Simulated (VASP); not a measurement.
# Ti2O (P2/m) in VASP: single point with PBEsol

Aim: the single point of Ti2O with PBEsol.

Everything below comes from runs of VASP 6.6.1. Logs are shortened: lines on timing, memory, paths and dates and some standing lists are left out, and cuts for length are marked.

### 1 The cell of the first run

The structure is monoclinic, space group P2/m (No. 10). Conventional cell: a = 4.228 Å, b = 2.686 Å, c = 8.131 Å, α = 90.00°, β = 91.86°, γ = 90.00°. Ti (site symmetry m) has 4 O at 1.89 to 1.95 Å and 1 Ti at 2.40 Å within 2.5 Å. Within 3.1 Å of Ti (site symmetry m) lie 2 O at 1.92 Å and 11 Ti at 2.41 to 3.00 Å. Ti (site symmetry m) has 3 O at 1.93 to 2.31 Å and 14 Ti at 2.69 to 3.00 Å within 3.1 Å. O (site symmetry m) has 6 Ti at 1.92 to 2.31 Å and 3 O at 2.47 to 2.69 Å within 2.7 Å. Within 2.5 Å of O (site symmetry 2/m) lie 6 Ti at 1.89 to 2.21 Å and 2 O at 2.47 Å.

### 2 Single point, PBEsol (strain -0.080 along x and y, +0.000 along z)

File INCAR:

```
PREC = Accurate
ENCUT = 520
EDIFF = 1E-6
ISMEAR = 0
SIGMA = 0.15
LREAL = False
LASPH = True
NELM = 80
ALGO = Fast
ISIF = 2
LWAVE = False
LCHARG = True
GGA = PS
LELF = True
LVHAR = True
NBANDS = 55
```

File KPOINTS:

```
Automatic mesh
0
Gamma
  10 14 6
```

File POSCAR:

```
Ti2O
1.0
    4.2277530812      0.0000000000     -0.0014510039
    0.0000000000      2.6863022289      0.0000000000
   -0.2612233402      0.0000000000      8.1266745357
Ti O
6 3
Direct
    0.7367667534      0.5000000000      0.0857682504
    0.2534286536      0.5000000000      0.5725867448
    0.2632332466      0.5000000000      0.9142317496
    0.7465713464      0.5000000000      0.4274132552
    0.7483234354      0.0000000000      0.7579201820
    0.2516765646      0.0000000000      0.2420798180
    0.7075882446      0.0000000000      0.2585277294
    0.2924117554      0.0000000000      0.7414722706
    0.0000000000      0.0000000000      0.0000000000
```

Potentials or basis: VASP PAW PBE potentials, release 64 (Ti_sv, O).

The run is started by

```bash
> cat potpaw_PBE.64/Ti_sv/POTCAR potpaw_PBE.64/O/POTCAR > POTCAR
> mpirun -np 1 vasp_std > vasp.out
```

OUTCAR:

```text
PREC = Accurate
   ENCUT = 520
   EDIFF = 1E-6
   ISMEAR = 0
   LREAL = False
   LASPH = True
   NELM = 80
   ISIF = 2
   GGA = PS

 ion  position               nearest neighbor table
   1  0.737  0.500  0.086-   9 1.89   9 1.89   7 1.95   7 1.95   3 2.40   3 2.66   4 2.78   6 2.79
                             6 2.79   6 2.82   6 2.82
   2  0.253  0.500  0.573-   8 1.92   8 1.92   4 2.41   4 2.43   3 2.78   5 2.87   5 2.87
   3  0.263  0.500  0.914-   9 1.89   9 1.89   8 1.95   8 1.95   1 2.40   1 2.66   2 2.78   5 2.79
                             5 2.79   5 2.82   5 2.82
   4  0.747  0.500  0.427-   7 1.92   7 1.92   2 2.41   2 2.43   1 2.78   6 2.87   6 2.87
   5  0.748  0.000  0.758-   8 1.93   9 2.21   8 2.31   3 2.79   3 2.79   3 2.82   3 2.82   2 2.87
                             2 2.87
   6  0.252  0.000  0.242-   7 1.93   9 2.21   7 2.31   1 2.79   1 2.79   1 2.82   1 2.82   4 2.87
                             4 2.87
   7  0.708  0.000  0.259-   4 1.92   4 1.92   6 1.93   1 1.95   1 1.95   6 2.31
   8  0.292  0.000  0.741-   2 1.92   2 1.92   5 1.93   3 1.95   3 1.95   5 2.31
   9  0.000  0.000  0.000-   1 1.89   3 1.89   1 1.89   3 1.89   5 2.21   6 2.21

  LATTYP: Found a simple monoclinic cell.
 ALAT       =     4.2277533302
 B/A-ratio  =     0.6353971055
 C/A-ratio  =     1.9232133927
 COS(beta)  =    -0.0324703771

  Lattice vectors:

 A1 = (   4.2277530812,   0.0000000000,  -0.0014510039)
 A2 = (   0.0000000000,   2.6863022289,   0.0000000000)
 A3 = (  -0.2612233402,   0.0000000000,   8.1266745357)

Analysis of symmetry for initial positions (statically):
=====================================================================
 Subroutine PRICEL returns:
 Original cell was already a primitive cell.

 Routine SETGRP: Setting up the symmetry group for a
 simple monoclinic supercell.

 Subroutine GETGRP returns: Found  4 space group operations
 (whereof  4 operations were pure point group operations)
 out of a pool of  4 trial point group operations.

The static configuration has the point symmetry C_2h.

Analysis of symmetry for dynamics (positions and initial velocities):
=====================================================================
 Subroutine PRICEL returns:
 Original cell was already a primitive cell.

 Routine SETGRP: Setting up the symmetry group for a
 simple monoclinic supercell.

 Subroutine GETGRP returns: Found  4 space group operations
 (whereof  4 operations were pure point group operations)
 out of a pool of  4 trial point group operations.

The dynamic configuration has the point symmetry C_2h.

 Subroutine INISYM returns: Found  4 space group operations
 (whereof  4 operations are pure point group operations),
 and found     1 'primitive' translations

----------------------------------------------------------------------------------------

                                     Primitive cell

  volume of cell :      92.2938

  direct lattice vectors                    reciprocal lattice vectors
     4.227753081  0.000000000 -0.001451004     0.236534872  0.000000000  0.007603163
     0.000000000  2.686302229  0.000000000     0.000000000  0.372258932  0.000000000
    -0.261223340  0.000000000  8.126674536     0.000042233  0.000000000  0.123052920

  length of vectors
     4.227753330  2.686302229  8.130871825     0.236657038  0.372258932  0.123052927

  position of ions in fractional coordinates (direct lattice)
     0.736766753  0.500000000  0.085768250
     0.253428654  0.500000000  0.572586745
     0.263233247  0.500000000  0.914231750
     0.746571346  0.500000000  0.427413255
     0.748323435  0.000000000  0.757920182
     0.251676565  0.000000000  0.242079818
     0.707588245  0.000000000  0.258527729
     0.292411755  0.000000000  0.741472271
     0.000000000  0.000000000  0.000000000

  ion indices of the primitive-cell ions
   primitive index   ion index
                 1           1
                 2           2
                 3           3
                 4           4
                 5           5
                 6           6
                 7           7
                 8           8
                 9           9

----------------------------------------------------------------------------------------

 KPOINTS: Automatic mesh

Automatic generation of k-mesh.
 Grid dimensions read from file:
 generate k-points for:   10   14    6

 Generating k-lattice:

  Cartesian coordinates                     Fractional coordinates (reciprocal lattice)
     0.023653487  0.000000000  0.000760316     0.100000000  0.000000000 -0.000000000
     0.000000000  0.026589924  0.000000000     0.000000000  0.071428571  0.000000000
     0.000007039  0.000000000  0.020508820     0.000000000  0.000000000  0.166666667

  Length of vectors
     0.023665704  0.026589924  0.020508821

  Shift w.r.t. Gamma in fractional coordinates (k-lattice)
     0.000000000  0.000000000  0.000000000

 Subroutine IBZKPT returns following result:
 ===========================================

 Found    256 irreducible k-points:

 Following reciprocal coordinates:
            Coordinates               Weight
  0.000000  0.000000  0.000000      1.000000
  0.100000  0.000000  0.000000      2.000000
  0.200000  0.000000  0.000000      2.000000
  0.300000  0.000000  0.000000      2.000000
  0.400000  0.000000  0.000000      2.000000
  0.500000  0.000000  0.000000      1.000000
[... 16 lines left out ...]
  0.400000  0.214286  0.000000      4.000000
  0.500000  0.214286  0.000000      2.000000
 [... further k-points ...]
   k-points           NKPTS =    256   k-points in BZ     NKDIM =    256   number of bands    NBANDS=     55
   number of dos      NEDOS =    301   number of ions     NIONS =      9
   total plane-waves  NPLWV =  38400
   dimension x,y,z NGX =    32 NGY =   20 NGZ =   60
   dimension x,y,z NGXF=    64 NGYF=   40 NGZF=  120
   ions per type =               6   3
   NGX,Y,Z   is equivalent  to a cutoff of  12.58, 12.38, 12.27 a.u.
   NGXF,Y,Z  is equivalent  to a cutoff of  25.17, 24.75, 24.54 a.u.
 SYSTEM =  unknown system
   PREC   = accura    normal or accurate (medium, high low for compatibility)
   ISTART =      0    job   : 0-new  1-cont  2-samecut
   ICHARG =      2    charge: 1-file 2-atom 10-const
   ISPIN  =      1    spin polarized calculation?
   LNONCOLLINEAR =      F non collinear calculations
   LSORBIT =      F    spin-orbit coupling
   LASPH  =      T    aspherical Exc in radial PAW
   ENCUT  =  520.0 eV  38.22 Ry    6.18 a.u.   7.86  4.99 15.12*2*pi/ulx,y,z
   NELM   =     80;   NELMIN=  2; NELMDL= -5     # of ELM steps
   EDIFF  = 0.1E-05   stopping-criterion for ELM
   LREAL  =      F    real-space projection
   EDIFFG = 0.1E-04   stopping-criterion for IOM
   NSW    =      0    number of steps for IOM
   IBRION =     -1    ionic relax: 0-MD 1-quasi-New 2-CG
   NFREE  =      0    steps in history (QN), initial steepest desc. (CG)
   ISIF   =      2    stress and relaxation
   ISYM   =      2    0-nonsym 1-usesym 2-fastsym
   POTIM  = 0.5000    time-step for ionic-motion
   TEBEG  =    0.0;   TEEND  =   0.0 temperature during run
   PSTRESS=    0.0 pullay stress
   NELECT =      90.0000    total number of electrons
   NUPDOWN=      -1.0000    fix difference up-down
   EMIN   =  10.00;   EMAX   =-10.00  energy-range for DOS
   EFERMI =   0.00;   METHOD = LEGACY
   ISMEAR =     0;   SIGMA  =   0.15  broadening in eV -4-tet -1-fermi 0-gaus
   EFERMI_NEDOS =   21; number of points for ismear=-14 and -15
   IALGO  =     68    algorithm
   IMIX   =      4    mixing-type and parameters
     AMIX     =   0.40;   BMIX     =  1.00
     AMIX_MAG =   1.60;   BMIX_MAG =  1.00
  volume/ion in A,a.u.               =      10.25        69.20
  Fermi-wavevector in a.u.,A,eV,Ry     =   1.623422  3.067823 35.858149  2.635500
  Thomas-Fermi vector in A             =   2.716875
   LORBIT       =      0    0 simple, 1 ext, 2 COOP (PROOUT), +10 PAW based schemes
   GGA     = PS    functional components
   LHFCALC =     F    Hartree Fock is set to
   AEXX    =    0.0000 exact exchange contribution
   IVDW    =     0    specifies the selected vdW correction
   LEPSILON=     F    determine dielectric tensor
   LRPA    =     F    only Hartree local field effects (RPA)
 non-spin polarized calculation
 RMM-DIIS sequential band-by-band and
 Gauss-broadening in eV      SIGMA  =   0.15
  energy-cutoff  :      520.00
  volume of cell :       92.29
 maximum number of plane-waves:      2522
   NGX = 15   NGY =  9   NGZ = 31

 number of electron      89.9999978 magnetization

 Free energy of the ion-electron system (eV)
  ---------------------------------------------------
  ext. energy  EPLUGINS =         0.00000000
  ---------------------------------------------------
  free energy    TOTEN  =       -80.01042567 eV

  energy without entropy =      -79.96899387  energy(sigma->0) =      -79.98970977

 E-fermi :  11.8910     XC(G=0): -13.3528

 val. band max:       11.8881472522   @ k =   0.4000   0.4286   0.0000
 cond. band min:      11.8942064158   @ k =   0.1000   0.1429   0.1667
 fundamental gap:      0.0060591636
 Fermi energy:        11.8909566355

 k-point     1 :       0.0000    0.0000    0.0000
  band No.  band energies     occupation
      1     -45.0265      2.00000
      2     -44.7920      2.00000
      3     -44.6747      2.00000
      4     -44.6140      2.00000
      5     -44.5640      2.00000
      6     -44.3347      2.00000
[... 47 lines left out ...]
     54      13.7968      0.00000
     55      14.3199      0.00000

 k-point     2 :       0.1000    0.0000    0.0000
  band No.  band energies     occupation
      1     -45.0201      2.00000
      2     -44.7942      2.00000
      3     -44.6694      2.00000
      4     -44.6168      2.00000
      5     -44.5637      2.00000
      6     -44.3424      2.00000
[... 47 lines left out ...]
     54      13.8920      0.00000
     55      14.5479      0.00000

 k-point     3 :       0.2000    0.0000    0.0000
  band No.  band energies     occupation
      1     -45.0017      2.00000
      2     -44.8016      2.00000
      3     -44.6557      2.00000
      4     -44.6235      2.00000
      5     -44.5609      2.00000
      6     -44.3644      2.00000
[... 1152 lines left out ...]
 k-point    23 :       0.4000    0.2143    0.0000
  band No.  band energies     occupation
      1     -44.8907      2.00000
      2     -44.7850      2.00000
      3     -44.5949      2.00000
      4     -44.5928      2.00000
      5     -44.4812      2.00000
      6     -44.3955      2.00000
[... 47 lines left out ...]
     54      14.3041      0.00000
     55      14.6573      0.00000

 k-point    24 :       0.5000    0.2143    0.0000
  band No.  band energies     occupation
      1     -44.8763      2.00000
      2     -44.7972      2.00000
      3     -44.5945      2.00000
      4     -44.5929      2.00000
      5     -44.4452      2.00000
      6     -44.4344      2.00000
[... 47 lines left out ...]
     54      14.1710      0.00000
     55      14.5758      0.00000

 [... further k-points ...]

------------------------ aborting loop because EDIFF is reached ----------------------------------------

  FORCE on cell =-STRESS in cart. coord.  units (eV):
  Direction    XX          YY          ZZ          XY          YZ          ZX
  --------------------------------------------------------------------------------------
  -------------------------------------------------------------------------------------
  Total       27.4235045     33.5211179     18.4281703      0.0000000      0.0000000     -1.7949552
  in kB      476.0592110    581.9109281    319.9044162      0.0000000      0.0000000    -31.1595833
  external PRESSURE =     459.2915185 kB  Pullay stress =       0.0000000 kB

 VOLUME and BASIS-vectors are now :
 -----------------------------------------------------------------------------
  energy-cutoff  :      520.00
  volume of cell :       92.29
      direct lattice vectors                 reciprocal lattice vectors
     4.227753081  0.000000000 -0.001451004     0.236534872  0.000000000  0.007603163
     0.000000000  2.686302229  0.000000000     0.000000000  0.372258932  0.000000000
    -0.261223340  0.000000000  8.126674536     0.000042233  0.000000000  0.123052920

 POSITION                                       TOTAL-FORCE (eV/Angst)
 -----------------------------------------------------------------------------------
      3.09246      1.34315      0.69594        -1.129991      0.000000     -0.290072
      0.92186      1.34315      4.65286        -0.283618     -0.000000     -1.502350
      0.87407      1.34315      7.42928         1.129991     -0.000000      0.290072
      3.04467      1.34315      3.47237         0.283618      0.000000      1.502350
      2.96574      0.00000      6.15828         1.879513      0.000000     -0.251457
      1.00079      0.00000      1.96694        -1.879513      0.000000      0.251457
      2.92397      0.00000      2.09994         1.154732      0.000000      0.044122
      1.04255      0.00000      6.02528        -1.154732      0.000000     -0.044122
      0.00000      0.00000      0.00000        -0.000000      0.000000     -0.000000
 -----------------------------------------------------------------------------------
    total drift:                                0.000000     -0.000000      0.000000

  FREE ENERGIE OF THE ION-ELECTRON SYSTEM (eV)
  ---------------------------------------------------
  free  energy   TOTEN  =       -80.0104256738 eV

  energy  without entropy=      -79.9689938653  energy(sigma->0) =      -79.98970977
```

Wall time 2 h (1 thread of Oxide Virtual Turin-like, shared host); peak memory 0.85 GiB.

Results:

| Item | Value |
| --- | --- |
| Free energy | -80.0104 eV |
| Pressure | 45.9 GPa |
| Largest force | 1.896 eV/Å |
| Band gap on the k mesh | zero (bands 45 and 46 overlap by 0.91 eV) |

Forces on the atoms (eV/Å):
```
Ti  -1.130  0.000 -0.290
Ti  -0.284  0.000 -1.502
Ti   1.130  0.000  0.290
Ti   0.284  0.000  1.502
Ti   1.880  0.000 -0.251
Ti  -1.880  0.000  0.251
O    1.155  0.000  0.044
O   -1.155  0.000 -0.044
O    0.000  0.000  0.000
```

Stress tensor (GPa, compression positive):
```
47.61  0.00 -3.12
 0.00 58.19  0.00
-3.12  0.00 31.99
```

Caveat: the cell differs from its parent crystal (strain -0.080 along x and y, +0.000 along z); the stress differs along the axes, from 32 to 58 GPa; the PAW data sets were made with another functional, which shifts forces and pressure a little.
